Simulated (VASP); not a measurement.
# Fe (Fd-3m) in VASP: notebook

Runs on Fe. Level: LDA. Tasks: single point.

Program: VASP 6.6.1. These are calculated values, not measurements. Logs are shortened: lines on timing, memory, paths and dates and some standing lists are left out, and cuts for length are marked.

## 1. The cell of the first run

The structure is cubic, space group Fd-3m (No. 227). The conventional cell has a = 4.754 Å, b = 4.754 Å, c = 4.754 Å, α = 90.00°, β = 90.00°, γ = 90.00°. Within 2.7 Å of Fe (site symmetry -43m) lie 4 Fe at 2.06 Å.

This isn't the form of Fe at room conditions, which is bcc.

## 2. Single point, LDA, collinear spin, antiferromagnetic start

The input, INCAR:

```
SYSTEM = Fe
  ALGO = Normal
  EDIFF = 1E-6
  ENCUT = 520
  GGA = CA
  ISIF = 2
  ISMEAR = -1
  ISPIN = 2
  LASPH = .True.
  LCHARG = .False.
  LMAXMIX = 4
  LORBIT = 11
  LREAL = .False.
  LWAVE = .False.
  MAGMOM = 2.5 -2.5
  NBANDS = 19
  NELM = 150
  PREC = Accurate
  SIGMA = 0.05
```

The input, KPOINTS:

```
k-points
0
Gamma
  19 19 19
  0 0 0
```

The input, POSCAR:

```
Fe
1.0
    0.0000000000      2.3772071574      2.3772071574
    2.3772071574      0.0000000000      2.3772071574
    2.3772071574      2.3772071574      0.0000000000
Fe
2
Direct
    0.1250000000      0.1250000000      0.1250000000
    0.8750000000      0.8750000000      0.8750000000
```

Potentials or basis: VASP PAW LDA potentials, release 64 (Fe).

Run with:

```console
$ cat potpaw_LDA.64/Fe/POTCAR > POTCAR
$ mpirun -np 1 vasp_std > vasp.out
```

OUTCAR:

```text
SYSTEM = Fe
   EDIFF = 1E-6
   ENCUT = 520
   GGA = CA
   ISIF = 2
   ISMEAR = -1
   ISPIN = 2
   LASPH = .True.
   LORBIT = 11
   LREAL = .False.
   NELM = 150
   PREC = Accurate

 ion  position               nearest neighbor table
   1  0.125  0.125  0.125-   2 2.06   2 2.06   2 2.06   2 2.06
   2  0.875  0.875  0.875-   1 2.06   1 2.06   1 2.06   1 2.06

  LATTYP: Found a face centered cubic cell.
 ALAT       =     4.7544143148

  Lattice vectors:

 A1 = (   0.0000000000,   2.3772071574,   2.3772071574)
 A2 = (   2.3772071574,   0.0000000000,   2.3772071574)
 A3 = (   2.3772071574,   2.3772071574,   0.0000000000)

Analysis of symmetry for initial positions (statically):
=====================================================================
 Subroutine PRICEL returns:
 Original cell was already a primitive cell.

 Routine SETGRP: Setting up the symmetry group for a
 face centered cubic supercell.

 Subroutine GETGRP returns: Found 48 space group operations
 (whereof 12 operations were pure point group operations)
 out of a pool of 48 trial point group operations.

The static configuration has the point symmetry D_3d.
 The point group associated with its full space group is O_h .

Analysis of symmetry for dynamics (positions and initial velocities):
=====================================================================
 Subroutine PRICEL returns:
 Original cell was already a primitive cell.

 Routine SETGRP: Setting up the symmetry group for a
 face centered cubic supercell.

 Subroutine GETGRP returns: Found 48 space group operations
 (whereof 12 operations were pure point group operations)
 out of a pool of 48 trial point group operations.

The dynamic configuration has the point symmetry D_3d.
 The point group associated with its full space group is O_h .

Analysis of structural, dynamic, and magnetic symmetry:
=====================================================================
 Subroutine PRICEL returns:
 Original cell was already a primitive cell.

 Routine SETGRP: Setting up the symmetry group for a
 face centered cubic supercell.

 Subroutine GETGRP returns: Found 48 space group operations
 (whereof 12 operations were pure point group operations)
 out of a pool of 48 trial point group operations.

The overall configuration has the point symmetry D_3d.
 The point group associated with its full space group is O_h .

 Subroutine INISYM returns: Found 48 space group operations
 (whereof 12 operations are pure point group operations),
 and found     1 'primitive' translations

----------------------------------------------------------------------------------------

                                     Primitive cell

  volume of cell :      26.8677

  direct lattice vectors                    reciprocal lattice vectors
     0.000000000  2.377207157  2.377207157    -0.210330849  0.210330849  0.210330849
     2.377207157  0.000000000  2.377207157     0.210330849 -0.210330849  0.210330849
     2.377207157  2.377207157  0.000000000     0.210330849  0.210330849 -0.210330849

  length of vectors
     3.361878603  3.361878603  3.361878603     0.364303717  0.364303717  0.364303717

  position of ions in fractional coordinates (direct lattice)
     0.125000000  0.125000000  0.125000000
     0.875000000  0.875000000  0.875000000

  ion indices of the primitive-cell ions
   primitive index   ion index
                 1           1
                 2           2

----------------------------------------------------------------------------------------

 KPOINTS: k-points

Automatic generation of k-mesh.
 Grid dimensions read from file:
 generate k-points for:   19   19   19

 Generating k-lattice:

  Cartesian coordinates                     Fractional coordinates (reciprocal lattice)
    -0.011070045  0.011070045  0.011070045     0.052631579  0.000000000  0.000000000
     0.011070045 -0.011070045  0.011070045     0.000000000  0.052631579  0.000000000
     0.011070045  0.011070045 -0.011070045     0.000000000  0.000000000  0.052631579

  Length of vectors
     0.019173880  0.019173880  0.019173880

  Shift w.r.t. Gamma in fractional coordinates (k-lattice)
     0.000000000  0.000000000  0.000000000

 Subroutine IBZKPT returns following result:
 ===========================================

 Found    220 irreducible k-points:

 Following reciprocal coordinates:
            Coordinates               Weight
  0.000000  0.000000  0.000000      1.000000
  0.052632  0.000000  0.000000      8.000000
  0.105263  0.000000  0.000000      8.000000
  0.157895  0.000000  0.000000      8.000000
  0.210526  0.000000  0.000000      8.000000
  0.263158  0.000000  0.000000      8.000000
[... 16 lines left out ...]
 -0.315789  0.052632  0.000000     24.000000
 -0.263158  0.052632  0.000000     24.000000
 [... further k-points ...]
   k-points           NKPTS =    220   k-points in BZ     NKDIM =    220   number of bands    NBANDS=     19
   number of dos      NEDOS =    301   number of ions     NIONS =      2
   total plane-waves  NPLWV =  21952
   dimension x,y,z NGX =    28 NGY =   28 NGZ =   28
   dimension x,y,z NGXF=    56 NGYF=   56 NGZF=   56
   ions per type =               2
   NGX,Y,Z   is equivalent  to a cutoff of  13.85, 13.85, 13.85 a.u.
   NGXF,Y,Z  is equivalent  to a cutoff of  27.69, 27.69, 27.69 a.u.
 SYSTEM =  Fe
   PREC   = accura    normal or accurate (medium, high low for compatibility)
   ISTART =      0    job   : 0-new  1-cont  2-samecut
   ICHARG =      2    charge: 1-file 2-atom 10-const
   ISPIN  =      2    spin polarized calculation?
   LNONCOLLINEAR =      F non collinear calculations
   LSORBIT =      F    spin-orbit coupling
   LASPH  =      T    aspherical Exc in radial PAW
   ENCUT  =  520.0 eV  38.22 Ry    6.18 a.u.   6.25  6.25  6.25*2*pi/ulx,y,z
   NELM   =    150;   NELMIN=  2; NELMDL= -5     # of ELM steps
   EDIFF  = 0.1E-05   stopping-criterion for ELM
   LREAL  =      F    real-space projection
   EDIFFG = 0.1E-04   stopping-criterion for IOM
   NSW    =      0    number of steps for IOM
   IBRION =     -1    ionic relax: 0-MD 1-quasi-New 2-CG
   NFREE  =      0    steps in history (QN), initial steepest desc. (CG)
   ISIF   =      2    stress and relaxation
   ISYM   =      2    0-nonsym 1-usesym 2-fastsym
   POTIM  = 0.5000    time-step for ionic-motion
   TEBEG  =    0.0;   TEEND  =   0.0 temperature during run
   PSTRESS=    0.0 pullay stress
   NELECT =      16.0000    total number of electrons
   NUPDOWN=      -1.0000    fix difference up-down
   EMIN   =  10.00;   EMAX   =-10.00  energy-range for DOS
   EFERMI =   0.00;   METHOD = LEGACY
   ISMEAR =    -1;   SIGMA  =   0.05  broadening in eV -4-tet -1-fermi 0-gaus
   EFERMI_NEDOS =   21; number of points for ismear=-14 and -15
   IALGO  =     38    algorithm
   IMIX   =      4    mixing-type and parameters
     AMIX     =   0.40;   BMIX     =  1.00
     AMIX_MAG =   1.60;   BMIX_MAG =  1.00
  volume/ion in A,a.u.               =      13.43        90.66
  Fermi-wavevector in a.u.,A,eV,Ry     =   1.377329  2.602775 25.810743  1.897036
  Thomas-Fermi vector in A             =   2.502493
   LORBIT       =     11    0 simple, 1 ext, 2 COOP (PROOUT), +10 PAW based schemes
   GGA     = CA    functional components
   LHFCALC =     F    Hartree Fock is set to
   AEXX    =    0.0000 exact exchange contribution
   IVDW    =     0    specifies the selected vdW correction
   LEPSILON=     F    determine dielectric tensor
   LRPA    =     F    only Hartree local field effects (RPA)
 spin polarized calculation
  energy-cutoff  :      520.00
  volume of cell :       26.87
 maximum number of plane-waves:       742
 NGX is ok and might be reduce to    28
   NGX = 13   NGY = 13   NGZ = 13

 number of electron      15.9999993 magnetization      -0.0000000

 number of electron      15.9999993 magnetization       0.0000000

 Free energy of the ion-electron system (eV)
  ---------------------------------------------------
  ext. energy  EPLUGINS =         0.00000000
  ---------------------------------------------------
  free energy    TOTEN  =       -16.28965440 eV

  energy without entropy =      -16.27099667  energy(sigma->0) =      -16.28032553

 E-fermi :   4.0352     XC(G=0): -12.1868

 val. band max:        4.0290681271   @ k =  -0.4737   0.1579   0.0526
 cond. band min:       4.0355622466   @ k =   0.4737   0.3158   0.1053
 fundamental gap:      0.0064941195
 Fermi energy:         4.0351952798

 spin component 1

 k-point     1 :       0.0000    0.0000    0.0000
  band No.  band energies     occupation
      1      -2.9267      1.00000
      2       0.9862      1.00000
      3       0.9862      1.00000
      4       1.3928      1.00000
      5       1.3928      1.00000
      6       1.3928      1.00000
[... 11 lines left out ...]
     18      20.4410      0.00000
     19      22.1236      0.00000
[... 485 lines left out ...]
 k-point    24 :      -0.2632    0.0526    0.0000
  band No.  band energies     occupation
      1      -1.2945      1.00000
      2       0.6928      1.00000
      3       0.9265      1.00000
      4       1.5299      1.00000
      5       1.6926      1.00000
      6       1.9020      1.00000
[... 11 lines left out ...]
     18      23.1040      0.00000
     19      23.2601      0.00000

 [... further k-points ...]

 spin component 2

 k-point     1 :       0.0000    0.0000    0.0000
  band No.  band energies     occupation
      1      -2.9267      1.00000
      2       0.9862      1.00000
      3       0.9862      1.00000
      4       1.3928      1.00000
      5       1.3928      1.00000
      6       1.3928      1.00000
[... 11 lines left out ...]
     18      20.4410      0.00000
     19      22.1236      0.00000
[... 485 lines left out ...]
 k-point    24 :      -0.2632    0.0526    0.0000
  band No.  band energies     occupation
      1      -1.2945      1.00000
      2       0.6928      1.00000
      3       0.9265      1.00000
      4       1.5299      1.00000
      5       1.6926      1.00000
      6       1.9020      1.00000
[... 11 lines left out ...]
     18      23.1040      0.00000
     19      23.2601      0.00000

 [... further k-points ...]

------------------------ aborting loop because EDIFF is reached ----------------------------------------

  FORCE on cell =-STRESS in cart. coord.  units (eV):
  Direction    XX          YY          ZZ          XY          YZ          ZX
  --------------------------------------------------------------------------------------
  -------------------------------------------------------------------------------------
  Total       -0.3646840     -0.3646840     -0.3646840      0.0000000      0.0000000      0.0000000
  in kB      -21.7468437    -21.7468437    -21.7468437      0.0000000      0.0000000      0.0000000
  external PRESSURE =     -21.7468437 kB  Pullay stress =       0.0000000 kB

 VOLUME and BASIS-vectors are now :
 -----------------------------------------------------------------------------
  energy-cutoff  :      520.00
  volume of cell :       26.87
      direct lattice vectors                 reciprocal lattice vectors
     0.000000000  2.377207157  2.377207157    -0.210330849  0.210330849  0.210330849
     2.377207157  0.000000000  2.377207157     0.210330849 -0.210330849  0.210330849
     2.377207157  2.377207157  0.000000000     0.210330849  0.210330849 -0.210330849

 POSITION                                       TOTAL-FORCE (eV/Angst)
 -----------------------------------------------------------------------------------
      0.59430      0.59430      0.59430        -0.000000     -0.000000     -0.000000
      4.16011      4.16011      4.16011         0.000000      0.000000      0.000000
 -----------------------------------------------------------------------------------
    total drift:                                0.000000     -0.000000     -0.000000

  FREE ENERGIE OF THE ION-ELECTRON SYSTEM (eV)
  ---------------------------------------------------
  free  energy   TOTEN  =       -16.2896543966 eV

  energy  without entropy=      -16.2709966676  energy(sigma->0) =      -16.28032553

 total charge

# of ion       s       p       d       tot
------------------------------------------
    1        0.614   0.480   6.545   7.639
    2        0.614   0.480   6.545   7.639
--------------------------------------------------
tot          1.229   0.959  13.090  15.278

 magnetization (x)

# of ion       s       p       d       tot
------------------------------------------
    1        0.000  -0.000   0.001   0.001
    2       -0.000   0.000  -0.001  -0.001
--------------------------------------------------
tot          0.000   0.000   0.000   0.000
```

It took 4.9 min on 1 thread of Intel Xeon 8259CL, shared host; peak memory 0.27 GiB.

What came out:

* Free energy: -16.2897 eV
* Pressure: -2.2 GPa
* Band gap on the k mesh: zero (filled and empty bands overlap)
* Net moment: 0.00 μB per cell
* Valence electrons inside the program's atomic spheres: Fe 7.64

Levels at points of the mesh, in eV from the Fermi level:
Spin up:
| k point | band 6 | band 7 | band 8 | band 9 | band 10 | band 11 |
| --- | --- | --- | --- | --- | --- | --- |
| (0.00, 0.00, 0.00) | -2.64 | -0.44 | -0.44 | -0.44 | 1.39 | 1.39 |
Spin down:
```tsv
k point	band 4	band 5	band 6	band 7	band 8	band 9	band 10	band 11	band 12	band 13
(0.00, 0.00, 0.00)	-2.64	-2.64	-2.64	-0.44	-0.44	-0.44	1.39	1.39	15.08	15.08
```

Caveat: the moments typed at the start vanished in this run.

## 3. Single point, LDA (11.83 Å³/atom)

This run uses another cell than the first one, of 11.83 Å³/atom.

The input, INCAR:

```
PREC = Accurate
ENCUT = 600
EDIFF = 1E-6
ISMEAR = -1
SIGMA = 0.1
LREAL = F
LASPH = T
NELM = 120
ALGO = Normal
ISIF = 2
LWAVE = F
LCHARG = T
LELF = T
LVHAR = T
NBANDS = 23
GGA_COMPAT = F
```

The input, KPOINTS:

```
regular mesh
0
Gamma
  13 13 13
```

The input, POSCAR:

```
Fe
1.0
    0.0000000000      2.2788839193      2.2788839193
    2.2788839193      0.0000000000      2.2788839193
    2.2788839193      2.2788839193      0.0000000000
Fe
2
Direct
    0.1250000000      0.1250000000      0.1250000000
    0.8750000000      0.8750000000      0.8750000000
```

Potentials or basis: VASP PAW LDA potentials, release 64 (Fe_sv).

Run with:

```console
$ cat potpaw_LDA.64/Fe_sv/POTCAR > POTCAR
$ mpirun -np 1 vasp_std > vasp.out
```

Run time: 90 s. Hardware: 1 thread of Intel Xeon Platinum 8175M at 2.50GHz (Skylake/Cascade Lake), shared host; peak memory 0.16 GiB.

It converged, with:

```
Free energy            : -16.1005 eV
Pressure               : 29.1 GPa
Band gap on the k mesh : zero (bands 16 and 17 overlap by 1.02 eV)
```

Levels at points of the mesh, in eV from the Fermi level:
| k point | band 13 | band 14 | band 15 | band 16 | band 17 | band 18 | band 19 | band 20 |
| --- | --- | --- | --- | --- | --- | --- | --- | --- |
| (0.00, 0.00, 0.00) | -3.05 | -3.05 | -0.51 | -0.51 | -0.51 | 1.68 | 1.68 | 16.24 |

Caveat: atoms lie so close that the PAW spheres overlap strongly, which falsifies energies and pressures; the cell stands under pressure; the run has no spin polarisation. Spin polarisation is off, so any magnetic state and its effect on volume and gap are missing.

The gap in the log of VASP goes by the Fermi energy; the results here count the filled bands.